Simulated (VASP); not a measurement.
The system is LuSc.

```
Lu Sc
1.0
     0.00000    2.86856    2.86856
     2.86856    0.00000    2.86856
     2.86856    2.86856    0.00000
Lu Sc
1 1
Direct
  0.75000 0.75000 0.75000
  0.00000 0.00000 0.00000
```

The cell was generated, and may not be a known phase.

- Program: VASP 6.6.1
- Task: relaxation of cell and atoms
- Functional: PBE
- Potentials or basis: VASP PAW PBE potentials, release 64 (Lu, Sc_sv)
- Cutoff: 600 eV
- k mesh: 6 × 6 × 6
- Occupations: gaussian, width 0.2 eV
- Spin: no spin polarisation

At the start: pressure 15.5 GPa; volume 23.60 Å³/atom.

Problem. How do energy, volume and symmetry change on relaxing?

Solution. Over 6 steps the energy falls by 517.6 meV/atom and the volume is 44.31 Å³/atom (+87.7 %); space group F-43m (No. 216, to 0.1 Å) before and after.

Step by step:
```tsv
step	energy change (eV)	largest force (eV/Å)	pressure (GPa)	volume (Å³)
1	0.0000	0.0000	15.51	47.21
2	-0.8894	0.0000	2.67	64.60
3	-0.9877	0.0000	1.05	73.89
4	-1.0133	0.0000	-0.87	95.07
5	-1.0329	0.0000	0.37	83.69
6	-1.0352	0.0000	-0.20	88.63
```

Final structure:
```
CELL_PARAMETERS angstrom
0.00000 3.53874 3.53874
3.53874 0.00000 3.53874
3.53874 3.53874 0.00000
ATOMIC_POSITIONS crystal
Lu 0.75000 0.75000 0.75000
Sc 0.00000 0.00000 0.00000
```

Caveat: the volume moved by over 15 % at a fixed basis, so the end points are rough.

Time and hardware: the PBE cell relaxation behind this (2 atoms in its input) needed 3 min (wall time) on one MPI rank of Intel Xeon 8481C. The command was `mpirun -np 1 vasp_std > vasp.out`. The host was shared, so the time is rough.
